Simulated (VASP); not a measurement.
Wanted: the native input for a VASP 6.6.1 run.

```yaml
Task: single point
Functional: r2SCAN
Dispersion: rVV10
Potentials_or_basis: VASP PAW PBE potentials, release 64 (Ru_pv)
Cutoff: 520 eV
k_mesh: 14 × 14 × 8
Occupations: fermi-dirac, width 0.1 eV
Spin: no spin polarisation
Dipole_correction: no
Further_INCAR_settings: ALGO = Normal; EDIFF = 1e-06; NBANDS = 21
```

Ru:

```
Ru
1.0
     2.69722    0.00000    0.00000
    -1.34861    2.33586    0.00000
     0.00000    0.00000    4.25305
Ru
2
Direct
  0.33333 0.66667 0.25000
  0.66667 0.33333 0.75000
```

These files were run (other wordings do the same):

POSCAR

```
Ru
1.0
    2.6972239761      0.0000000000      0.0000000000
   -1.3486119880      2.3358644830      0.0000000000
    0.0000000000      0.0000000000      4.2530547594
Ru
2
Direct
    0.3333333333      0.6666666667      0.2500000000
    0.6666666667      0.3333333333      0.7500000000
```

INCAR.step1

```
  ALGO = Normal
  EDIFF = 1E-4
  ENCUT = 520
  GGA = PE
  ISMEAR = -1
  LASPH = True
  LCHARG = False
  LREAL = False
  LWAVE = True
  NBANDS = 21
  NELM = 60
  PREC = Accurate
  SIGMA = 0.1
```

INCAR.step2

```
  ALGO = Normal
  BPARAM = 11.95
  CPARAM = 0.0093
  EDIFF = 1E-6
  ENCUT = 520
  ISIF = 2
  ISMEAR = -1
  ISTART = 1
  IVDW_NL = 2
  LASPH = True
  LCHARG = False
  LMIXTAU = True
  LREAL = False
  LUSE_VDW = True
  LWAVE = False
  METAGGA = R2SCAN
  NBANDS = 21
  NELM = 60
  PREC = Accurate
  SIGMA = 0.1
```

KPOINTS

```
k-points
0
Gamma
  14 14 8
```

Potentials or basis: VASP PAW PBE potentials, release 64 (Ru_pv).

The run is started by

```sh
$ cat potpaw_PBE.64/Ru_pv/POTCAR > POTCAR
$ cp INCAR.step1 INCAR
$ mpirun -np 1 vasp_std > vasp.out
$ cp INCAR.step2 INCAR
$ mpirun -np 1 vasp_std > vasp.out
```

Results of the run:

| Property | Result |
| --- | --- |
| Pressure | 2.1 GPa |
| Band gap on the k mesh | zero (bands 14 and 15 overlap by 3.35 eV) |

Caveat: an empty level that is flat over the whole mesh can mark a ghost state of the potentials, or a narrow d or f band; the PAW data sets were made with another functional, which shifts forces and pressure a little.

Wall time 3.9 min on 1 thread of Intel(R) Xeon(R) Platinum 8259CL CPU @ 2.50GHz (Skylake/Cascade Lake) (shared host), peak memory 0.24 GiB.
